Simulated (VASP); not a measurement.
System: SnS2, a slab with vacuum.

```
S Sn
1.0
     3.66983    0.00000    0.00000
    -1.83492    3.17817    0.00000
     0.00000    0.00000   31.91229
S Sn
2 1
Cartesian
  0.0000 2.1188 14.4781
  1.8349 1.0594 17.4342
  0.0000 0.0000 15.9561
```

This cell differs from its parent crystal: a layer taken out of the bulk.

Base run:

```yaml
Program: VASP 6.6.1
Functional: PBE
Dispersion: D3(BJ)
Potentials_or_basis: VASP PAW PBE potentials, release 64 (S, Sn_d)
Cutoff: 400 eV
k_mesh: 9 × 9 × 1
Occupations: gaussian, width 0.02 eV
Spin: no spin polarisation
```

Its results: band gap on the k mesh 1.65 eV (least direct gap 1.89 eV); largest force 0.040 eV/Å.

Q: The run is repeated on the same cell with these changes: k mesh from 9 × 9 × 1 to 6 × 6 × 1; occupations from gaussian, width 0.02 eV to gaussian, width 0.1 eV. What comes out?

A: Band gap on the k mesh 1.59 eV (least direct gap 1.84 eV); largest force 0.035 eV/Å.

Caveats: spin-orbit coupling is left out, which moves the levels of the heavy elements.

A k mesh can miss the band edges.

Of two timed runs behind this (PBE+D3(BJ) single point; inputs of 3 atoms), the shorter needed 57 s of wall time and the longer 89 s, on one MPI rank of Intel Xeon Platinum 8259CL (Skylake/Cascade Lake). Launch command: `mpirun -np 1 vasp_std > vasp.out`. The hosts were shared, so the times are rough.
